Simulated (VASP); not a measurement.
# SiC (P6_3mc) in VASP: relaxation of shape and atoms at fixed volume with r2SCAN

Aim: the relaxation of shape and atoms at fixed volume of SiC with r2SCAN.

Program: VASP 6.6.1. These are calculated values, not measurements. Logs are shortened: lines on timing, memory, paths and dates and some standing lists are left out, and cuts for length are marked.

## (1) The cell of the first run

Symmetry: P6_3mc, No. 186, hexagonal system. The conventional cell has a = 2.984 Å, b = 2.984 Å, c = 19.511 Å, α = 90.00°, β = 90.00°, γ = 120.00°. Si (site symmetry 3m) has 4 C at 1.83 Å within 2.4 Å. Si (site symmetry 3m) has 4 C at 1.83 Å within 2.4 Å. Si (site symmetry 3m) has 4 C at 1.83 Å within 2.4 Å. Within 2.4 Å of Si (site symmetry 3m) lie 4 C at 1.83 Å. Within 2.4 Å of C (site symmetry 3m) lie 4 Si at 1.83 Å. C (site symmetry 3m) has 4 Si at 1.83 Å within 2.4 Å. C (site symmetry 3m) has 4 Si at 1.83 Å within 2.4 Å. Within 2.4 Å of C (site symmetry 3m) lie 4 Si at 1.83 Å.

## (2) Relaxation of shape and atoms at fixed volume, r2SCAN (9.40 Å³/atom)

Contents of POSCAR:

```
SiC
1.0
    2.9838258626      0.0000000000      0.0000000000
   -1.4919129313      2.5840689975      0.0000000000
    0.0000000000      0.0000000000     19.5114135014
Si C
8 8
Direct
    0.3333333333      0.6666666667      0.2501240277
    0.6666666667      0.3333333333      0.7501240277
    0.3333333333      0.6666666667      0.6249902786
    0.6666666667      0.3333333333      0.1249902786
    0.0000000000      0.0000000000      0.0000882648
    0.0000000000      0.0000000000      0.5000882648
    0.3333333333      0.6666666667      0.8751692555
    0.6666666667      0.3333333333      0.3751692555
    0.3333333333      0.6666666667      0.9689157347
    0.6666666667      0.3333333333      0.4689157347
    0.0000000000      0.0000000000      0.0938596325
    0.0000000000      0.0000000000      0.5938596325
    0.3333333333      0.6666666667      0.3441195003
    0.6666666667      0.3333333333      0.8441195003
    0.3333333333      0.6666666667      0.7187333060
    0.6666666667      0.3333333333      0.2187333060
```

Contents of INCAR.step1:

```
SYSTEM = SiC
ALGO = Normal
EDIFF = 1E-4
ENCUT = 600
GGA = PE
ISMEAR = 0
KPAR = 4
LASPH = .TRUE.
LCHARG = .FALSE.
LREAL = Auto
LWAVE = .TRUE.
NELM = 60
PREC = Accurate
SIGMA = 0.02
```

Contents of INCAR.step2:

```
SYSTEM = SiC
ALGO = Normal
EDIFF = 1E-6
EDIFFG = -0.01
ENCUT = 600
IBRION = 2
ISIF = 4
ISMEAR = 0
ISTART = 1
KPAR = 4
LASPH = .TRUE.
LCHARG = .FALSE.
LMIXTAU = .TRUE.
LREAL = Auto
LWAVE = .FALSE.
METAGGA = R2SCAN
NELM = 60
NSW = 50
PREC = Accurate
SIGMA = 0.02
```

Contents of KPOINTS:

```
k-points
0
G
  12 12 2
  0 0 0
```

Potentials or basis: VASP PAW PBE potentials, release 64 (Si, C).

Launch:

```sh
$ cat potpaw_PBE.64/Si/POTCAR potpaw_PBE.64/C/POTCAR > POTCAR
$ cp INCAR.step1 INCAR
$ mpirun -np 4 vasp_std > vasp.out
$ cp INCAR.step2 INCAR
$ mpirun -np 4 vasp_std > vasp.out
```

OUTCAR:

```text
SYSTEM = SiC
   EDIFF = 1E-6
   EDIFFG = -0.01
   ENCUT = 600
   IBRION = 2
   ISIF = 4
   ISMEAR = 0
   ISTART = 1
   LASPH = .TRUE.
   LREAL = Auto
   METAGGA = R2SCAN
   NELM = 60
   NSW = 50
   PREC = Accurate

 ion  position               nearest neighbor table
   1  0.333  0.667  0.250-  16 1.83  16 1.83  16 1.83  13 1.83   8 2.99   8 2.99   8 2.99   4 2.99
                             4 2.99   4 2.99
   2  0.667  0.333  0.750-  15 1.83  15 1.83  15 1.83  14 1.83   7 2.99   7 2.99   7 2.99   3 2.99
                             3 2.99   3 2.99
   3  0.333  0.667  0.625-  12 1.83  12 1.83  12 1.83  15 1.83   6 2.98   6 2.98   6 2.98   2 2.99
                             2 2.99   2 2.99
   4  0.667  0.333  0.125-  11 1.83  11 1.83  11 1.83  16 1.83   5 2.98   5 2.98   5 2.98   1 2.99
                             1 2.99   1 2.99
   5  0.000  0.000  0.000-   9 1.83   9 1.83   9 1.83  11 1.83   4 2.98   4 2.98   4 2.98   7 2.98
                             7 2.98   7 2.98
   6  0.000  0.000  0.500-  10 1.83  10 1.83  10 1.83  12 1.83   3 2.98   3 2.98   3 2.98   8 2.98
                             8 2.98   8 2.98
   7  0.333  0.667  0.875-  14 1.83  14 1.83  14 1.83   9 1.83   5 2.98   5 2.98   5 2.98   2 2.99
                             2 2.99   2 2.99
   8  0.667  0.333  0.375-  13 1.83  13 1.83  13 1.83  10 1.83   6 2.98   6 2.98   6 2.98   1 2.99
                             1 2.99   1 2.99
   9  0.333  0.667  0.969-   5 1.83   5 1.83   5 1.83   7 1.83
  10  0.667  0.333  0.469-   6 1.83   6 1.83   6 1.83   8 1.83
  11  0.000  0.000  0.094-   4 1.83   4 1.83   4 1.83   5 1.83
  12  0.000  0.000  0.594-   3 1.83   3 1.83   3 1.83   6 1.83
  13  0.333  0.667  0.344-   8 1.83   8 1.83   8 1.83   1 1.83
  14  0.667  0.333  0.844-   7 1.83   7 1.83   7 1.83   2 1.83
  15  0.333  0.667  0.719-   2 1.83   2 1.83   2 1.83   3 1.83
  16  0.667  0.333  0.219-   1 1.83   1 1.83   1 1.83   4 1.83

  LATTYP: Found a hexagonal cell.
 ALAT       =     2.9838258626
 C/A-ratio  =     6.5390590470

  Lattice vectors:

 A1 = (   2.9838258626,   0.0000000000,   0.0000000000)
 A2 = (  -1.4919129313,   2.5840689975,   0.0000000000)
 A3 = (   0.0000000000,   0.0000000000,  19.5114135014)

Analysis of symmetry for initial positions (statically):
=====================================================================
 Subroutine PRICEL returns:
 Original cell was already a primitive cell.

 Routine SETGRP: Setting up the symmetry group for a
 hexagonal supercell.

 Subroutine GETGRP returns: Found 12 space group operations
 (whereof  6 operations were pure point group operations)
 out of a pool of 24 trial point group operations.

The static configuration has the point symmetry C_3v.
 The point group associated with its full space group is C_6v.

Analysis of symmetry for dynamics (positions and initial velocities):
=====================================================================
 Subroutine PRICEL returns:
 Original cell was already a primitive cell.

 Routine SETGRP: Setting up the symmetry group for a
 hexagonal supercell.

 Subroutine GETGRP returns: Found 12 space group operations
 (whereof  6 operations were pure point group operations)
 out of a pool of 24 trial point group operations.

The dynamic configuration has the point symmetry C_3v.
 The point group associated with its full space group is C_6v.

 Subroutine INISYM returns: Found 12 space group operations
 (whereof  6 operations are pure point group operations),
 and found     1 'primitive' translations

----------------------------------------------------------------------------------------

                                     Primitive cell

  volume of cell :     150.4410

  direct lattice vectors                    reciprocal lattice vectors
     2.983825863  0.000000000  0.000000000     0.335140201  0.193493285  0.000000000
    -1.491912931  2.584068998  0.000000000     0.000000000  0.386986571  0.000000000
     0.000000000  0.000000000 19.511413501     0.000000000  0.000000000  0.051252053

  length of vectors
     2.983825863  2.983825863 19.511413501     0.386986571  0.386986571  0.051252053

  position of ions in fractional coordinates (direct lattice)
     0.333333333  0.666666667  0.250124028
     0.666666667  0.333333333  0.750124028
     0.333333333  0.666666667  0.624990279
     0.666666667  0.333333333  0.124990279
     0.000000000  0.000000000  0.000088265
     0.000000000  0.000000000  0.500088265
[... 8 lines left out ...]
     0.333333333  0.666666667  0.718733306
     0.666666667  0.333333333  0.218733306

  ion indices of the primitive-cell ions
   primitive index   ion index
                 1           1
                 2           2
                 3           3
                 4           4
                 5           5
                 6           6
[... 8 lines left out ...]
                15          15
                16          16

----------------------------------------------------------------------------------------

 KPOINTS: k-points

Automatic generation of k-mesh.
 Grid dimensions read from file:
 generate k-points for:   12   12    2

 Generating k-lattice:

  Cartesian coordinates                     Fractional coordinates (reciprocal lattice)
     0.027928350  0.016124440  0.000000000     0.083333333  0.000000000  0.000000000
     0.000000000  0.032248881  0.000000000     0.000000000  0.083333333  0.000000000
     0.000000000  0.000000000  0.025626027     0.000000000  0.000000000  0.500000000

  Length of vectors
     0.032248881  0.032248881  0.025626027

  Shift w.r.t. Gamma in fractional coordinates (k-lattice)
     0.000000000  0.000000000  0.000000000

 Subroutine IBZKPT returns following result:
 ===========================================

 Found     38 irreducible k-points:

 Following reciprocal coordinates:
            Coordinates               Weight
  0.000000  0.000000  0.000000      1.000000
  0.083333 -0.000000  0.000000      6.000000
  0.166667 -0.000000  0.000000      6.000000
  0.250000  0.000000  0.000000      6.000000
  0.333333 -0.000000  0.000000      6.000000
  0.416667 -0.000000  0.000000      6.000000
[... 16 lines left out ...]
  0.250000  0.000000  0.500000      6.000000
  0.333333 -0.000000  0.500000      6.000000
 [... further k-points ...]
   k-points           NKPTS =     38   k-points in BZ     NKDIM =     38   number of bands    NBANDS=     41
   number of dos      NEDOS =    301   number of ions     NIONS =     16
   total plane-waves  NPLWV =  92160
   dimension x,y,z NGX =    24 NGY =   24 NGZ =  160
   dimension x,y,z NGXF=    48 NGYF=   48 NGZF=  320
   ions per type =               8   8
   NGX,Y,Z   is equivalent  to a cutoff of  13.37, 13.37, 13.63 a.u.
   NGXF,Y,Z  is equivalent  to a cutoff of  26.74, 26.74, 27.27 a.u.
 SYSTEM =  SiC
   PREC   = accura    normal or accurate (medium, high low for compatibility)
   ISTART =      1    job   : 0-new  1-cont  2-samecut
   ICHARG =      0    charge: 1-file 2-atom 10-const
   ISPIN  =      1    spin polarized calculation?
   LNONCOLLINEAR =      F non collinear calculations
   LSORBIT =      F    spin-orbit coupling
   LASPH  =      T    aspherical Exc in radial PAW
   ENCUT  =  600.0 eV  44.10 Ry    6.64 a.u.   5.96  5.96 38.97*2*pi/ulx,y,z
   NELM   =     60;   NELMIN=  2; NELMDL=  0     # of ELM steps
   EDIFF  = 0.1E-05   stopping-criterion for ELM
   LREAL  =      T    real-space projection
   EDIFFG = -.1E-01   stopping-criterion for IOM
   NSW    =     50    number of steps for IOM
   IBRION =      2    ionic relax: 0-MD 1-quasi-New 2-CG
   NFREE  =      1    steps in history (QN), initial steepest desc. (CG)
   ISIF   =      4    stress and relaxation
   ISYM   =      2    0-nonsym 1-usesym 2-fastsym
   POTIM  = 0.5000    time-step for ionic-motion
   TEBEG  =    0.0;   TEEND  =   0.0 temperature during run
   PSTRESS=    0.0 pullay stress
   NELECT =      64.0000    total number of electrons
   NUPDOWN=      -1.0000    fix difference up-down
   EMIN   =  10.00;   EMAX   =-10.00  energy-range for DOS
   EFERMI =   0.00;   METHOD = LEGACY
   ISMEAR =     0;   SIGMA  =   0.02  broadening in eV -4-tet -1-fermi 0-gaus
   EFERMI_NEDOS =   21; number of points for ismear=-14 and -15
   IALGO  =     38    algorithm
   IMIX   =      4    mixing-type and parameters
     AMIX     =   0.40;   BMIX     =  1.00
     AMIX_MAG =   1.60;   BMIX_MAG =  1.00
  volume/ion in A,a.u.               =       9.40        63.45
  Fermi-wavevector in a.u.,A,eV,Ry     =   1.231249  2.326724 20.626095  1.515975
  Thomas-Fermi vector in A             =   2.366066
   LORBIT       =      0    0 simple, 1 ext, 2 COOP (PROOUT), +10 PAW based schemes
   METAGGA = R2SCAN    functional components
   LHFCALC =     F    Hartree Fock is set to
   AEXX    =    0.0000 exact exchange contribution
   IVDW    =     0    specifies the selected vdW correction
   LEPSILON=     F    determine dielectric tensor
   LRPA    =     F    only Hartree local field effects (RPA)
 conjugate gradient relaxation of ions
 non-spin polarized calculation
 Gauss-broadening in eV      SIGMA  =   0.02
  energy-cutoff  :      600.00
  volume of cell :      150.44
 maximum number of plane-waves:      5082
 NGX is ok and might be reduce to    24

--------------------------------------- Ionic step        1  -------------------------------------------

 number of electron      64.0000001 magnetization

 Free energy of the ion-electron system (eV)
  ---------------------------------------------------
  ext. energy  EPLUGINS =         0.00000000
  ---------------------------------------------------
  free energy    TOTEN  =      -153.54985976 eV

  energy without entropy =     -153.54985976  energy(sigma->0) =     -153.54985976

------------------------ aborting loop because EDIFF is reached ----------------------------------------

  FORCE on cell =-STRESS in cart. coord.  units (eV):
  Direction    XX          YY          ZZ          XY          YZ          ZX
  --------------------------------------------------------------------------------------
  -------------------------------------------------------------------------------------
  Total       23.6348705     23.6348705     23.5751624      0.0000000      0.0000000      0.0000000
  in kB      251.7082773    251.7082773    251.0723940      0.0000000      0.0000000      0.0000000
  external PRESSURE =     251.4963162 kB  Pullay stress =       0.0000000 kB
[... 85 lines left out ...]
  energy  without entropy=     -153.5498525890  energy(sigma->0) =     -153.54985259

--------------------------------------- Ionic step        3  -------------------------------------------

 number of electron      64.0000001 magnetization

 Free energy of the ion-electron system (eV)
  ---------------------------------------------------
  ext. energy  EPLUGINS =         0.00000000
  ---------------------------------------------------
  free energy    TOTEN  =      -153.54987258 eV

  energy without entropy =     -153.54987258  energy(sigma->0) =     -153.54987258

 E-fermi :   9.2630     XC(G=0): -12.3666

 val. band max:        9.1235992972   @ k =   0.0000   0.0000   0.0000
 cond. band min:      11.2460765090   @ k =   0.5000   0.0000   0.0000
 fundamental gap:      2.1224772118
 Fermi energy:         9.2629945978

 k-point     1 :       0.0000    0.0000    0.0000
  band No.  band energies     occupation
      1      -7.8824      2.00000
      2      -7.5639      2.00000
      3      -7.5194      2.00000
      4      -6.5568      2.00000
      5      -6.5355      2.00000
      6      -5.0472      2.00000
[... 1045 lines left out ...]
     40      15.7108      0.00000
     41      16.1945      0.00000

 [... further k-points ...]

------------------------ aborting loop because EDIFF is reached ----------------------------------------

  FORCE on cell =-STRESS in cart. coord.  units (eV):
  Direction    XX          YY          ZZ          XY          YZ          ZX
  --------------------------------------------------------------------------------------
  -------------------------------------------------------------------------------------
  Total       23.6116567     23.6116567     23.6257521      0.0000000     -0.0000000      0.0000000
  in kB      251.4610537    251.4610537    251.6111673      0.0000000     -0.0000000      0.0000000
  external PRESSURE =     251.5110916 kB  Pullay stress =       0.0000000 kB
[... 31 lines left out ...]
  FREE ENERGIE OF THE ION-ELECTRON SYSTEM (eV)
  ---------------------------------------------------
  free  energy   TOTEN  =      -153.5498725771 eV

  energy  without entropy=     -153.5498725771  energy(sigma->0) =     -153.54987258

 reached required accuracy - stopping structural energy minimisation
```

Wall time 16 min (4 MPI ranks of Oxide Virtual Turin-like, shared host); peak memory 0.42 GiB.

Results:

- Free energy: -153.5499 eV
- Energy gained by relaxing: 0.0 meV/atom
- Ionic steps: 3
- Pressure after relaxing: 25.2 GPa
- Largest force after relaxing: 0.005 eV/Å
- Band gap on the k mesh: 2.12 eV (least direct gap 3.28 eV)

Forces on the atoms (eV/Å):
```
Si   0.000  0.000 -0.001
Si   0.000  0.000 -0.001
Si   0.000  0.000  0.001
Si   0.000  0.000  0.001
Si   0.000  0.000 -0.001
Si   0.000  0.000 -0.001
Si   0.000  0.000 -0.004
Si   0.000  0.000 -0.004
C    0.000  0.000 -0.002
C    0.000  0.000 -0.002
C    0.000  0.000  0.001
C    0.000  0.000  0.001
C    0.000  0.000  0.001
C    0.000  0.000  0.001
C    0.000  0.000  0.005
C    0.000  0.000  0.005
```

Final structure:
```xyz
16
Lattice="2.9839 0.0000 0.0000 -1.4920 2.5841 0.0000 0.0000 0.0000 19.5104" Properties=species:S:1:pos:R:3 pbc="T T T"
Si    0.0000    1.7228    4.8804
Si    1.4920    0.8614   14.6356
Si    0.0000    1.7228   12.1938
Si    1.4920    0.8614    2.4386
Si    0.0000    0.0000    0.0018
Si    0.0000    0.0000    9.7570
Si    0.0000    1.7228   17.0748
Si    1.4920    0.8614    7.3196
C     0.0000    1.7228   18.9040
C     1.4920    0.8614    9.1487
C     0.0000    0.0000    1.8312
C     0.0000    0.0000   11.5864
C     0.0000    1.7228    6.7137
C     1.4920    0.8614   16.4689
C     0.0000    1.7228   14.0228
C     1.4920    0.8614    4.2676
```

Levels at points of the mesh, in eV from the valence-band top:
```csv
k point,band 29,band 30,band 31,band 32,band 33,band 34,band 35,band 36
"(0.00, 0.00, 0.00)",-0.19,-0.03,0.00,0.00,6.70,6.75,7.11,7.36
"(0.50, 0.00, 0.00)",-1.67,-1.63,-1.51,-1.16,2.12,2.36,3.43,3.63
"(0.00, 0.00, 0.50)",-0.06,-0.06,-0.06,-0.06,6.72,6.72,7.21,7.21
"(0.50, 0.00, 0.50)",-1.74,-1.74,-1.30,-1.30,2.26,2.26,3.47,3.47
```

Caveat: the PAW data sets were made with another functional, which shifts forces and pressure a little.
